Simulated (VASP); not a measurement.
A run of VASP 6.6.1 is set up as follows.

The input INCAR:

```
SYSTEM = Ti14AlN16
  PREC = Accurate
  ENCUT = 520
  EDIFF = 1E-6
  ISMEAR = 1
  SIGMA = 0.1
  LREAL = Auto
  LASPH = .TRUE.
  NELM = 120
  ALGO = Normal
  ISIF = 2
  LWAVE = .FALSE.
  LCHARG = .TRUE.
  GGA = PE
  LELF = .TRUE.
  LVHAR = .TRUE.
  NBANDS = 146
  GGA_COMPAT = .FALSE.
```

The input KPOINTS:

```
regular mesh
0
G
  3 3 3
  0 0 0
```

Contents of POSCAR:

```
Ti14AlN16
1.0
   -4.2465873400      4.2465873400      4.2465873400
    4.2465873400     -4.2465873400      4.2465873400
    4.2465873400      4.2465873400     -4.2465873400
Al Ti N
1 14 16
Direct
    0.1833976173      0.2480839120      0.1838918966
   -0.0153206551      0.2481181748      0.7457272738
    0.0089734408      0.5069647290      0.4973149805
   -0.0038535649      0.7448349102      0.2409555999
    0.2379880405     -0.0107435680      0.7505861165
    0.2548020124      0.2481367780      0.5361732416
    0.2404755674      0.7448380892     -0.0033816566
    0.4829432049     -0.0185133364      0.4834001601
    0.5356252722      0.2481330103      0.2552077499
    0.4968388334      0.5069252856      0.0094101444
    0.4994237326      0.7513587369      0.7442352522
    0.7501170340     -0.0107845421      0.2384288651
    0.7452326413      0.2481166442     -0.0148847757
    0.7495457517      0.5146954072      0.7500058859
    0.7437522762      0.7513541450      0.4998962296
   -0.0049371409     -0.0041556899      0.5011907985
   -0.0197512716      0.2481129942      0.2583530991
   -0.0096052422      0.4992590121     -0.0091253274
   -0.0064834414      0.7415211905      0.7410748321
    0.2505285809      0.0182188647      0.2510306311
    0.2579205165      0.2481125232     -0.0192426279
    0.2473244787      0.5003842686      0.7534644277
    0.2472022629      0.7547407467      0.5006117453
    0.5006960483     -0.0041784140     -0.0044976115
    0.5021361459      0.2481061652      0.7535816984
    0.4803849154      0.4779668561      0.4808874365
    0.5001195854      0.7547247339      0.2476751132
    0.7392198132     -0.0030462107      0.7396999634
    0.7530870659      0.2481059297      0.5026218300
    0.7529916952      0.5004068749      0.2477870854
    0.7405857335      0.7415050599     -0.0060074121
```

Potentials or basis: VASP PAW PBE potentials, release 64 (Al, Ti_sv, N).

Command:

```sh
$ cat potpaw_PBE.64/Al/POTCAR potpaw_PBE.64/Ti_sv/POTCAR potpaw_PBE.64/N/POTCAR > POTCAR
$ mpirun -np 1 vasp_std > vasp.out
```

(1) Estimate the band gap on the k mesh.

(2) Estimate the largest force.

(3) Estimate the pressure.

## Answers

(1) zero (an odd number of electrons rules out a gap without spin polarisation).

(2) 0.031 eV/Å.

(3) 2.5 GPa.

The PBE single point behind this (31 atoms in its input) took 70 min of wall time on one MPI rank of Intel Xeon 8259CL. The host was shared with other jobs.
